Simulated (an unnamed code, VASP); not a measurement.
**SnO2 in VASP and in the unnamed code**

```xyz
3
Lattice="3.1927 0.0000 0.0000 -1.5964 2.7650 0.0000 0.0000 0.0000 4.7816" Properties=species:S:1:pos:R:3 pbc="T T T"
Sn    0.0000    0.0000    0.0000
O     0.0000    1.8433    0.9904
O     1.5964    0.9217    3.7913
```

Alike in both runs: task relaxation of cell and atoms; functional r2SCAN; k mesh 12 × 12 × 6; occupations gaussian, width 0.02 eV; no spin polarisation.

|  | VASP | unnamed code |
| --- | --- | --- |
| version | VASP 6.6.1 | unnamed code |
| potentials or method | VASP PAW PBE potentials, release 64 (Sn_d, O) | scalar-relativistic, plane waves, PAW |
| plane-wave cutoff (eV) | 600 | 500 |
| valence electrons in the cell | 26 | 26 |

|  | VASP | unnamed code | unnamed code less VASP |
| --- | --- | --- | --- |
| gap on the k mesh at the Fermi level, each at its own relaxed structure (eV) | 2.63 | 2.76 | +0.131 |
| relaxed volume (Å³/atom) | 13.78 | 13.97 | +0.192 |
| relaxed length of the cell vector where the two differ most in proportion (Å) | 4.660 | 4.749 | +0.0890 |

VASP's potentials were made for PBE, not for r2SCAN.

How long it took:

|  | VASP | unnamed code |
| --- | --- | --- |
| wall time | not given | 22 s |
| run on | 1 core | 1 thread |
| processor | AMD EPYC 9R45 (Zen 5) | Intel Xeon 6975P-C (Granite Rapids) |
| launch command | `mpirun -np 1 vasp_std > vasp.out` | `dft run input.yaml --threads 1 --pin off --max-ram 2560MiB --backend cpu --events-out ev --progress --plain --runs-dir out` |

Each time is that of a single run on a shared host, so it is rough. The unnamed code's time covers its whole relaxation, of 5 steps. The unnamed code was a development build.
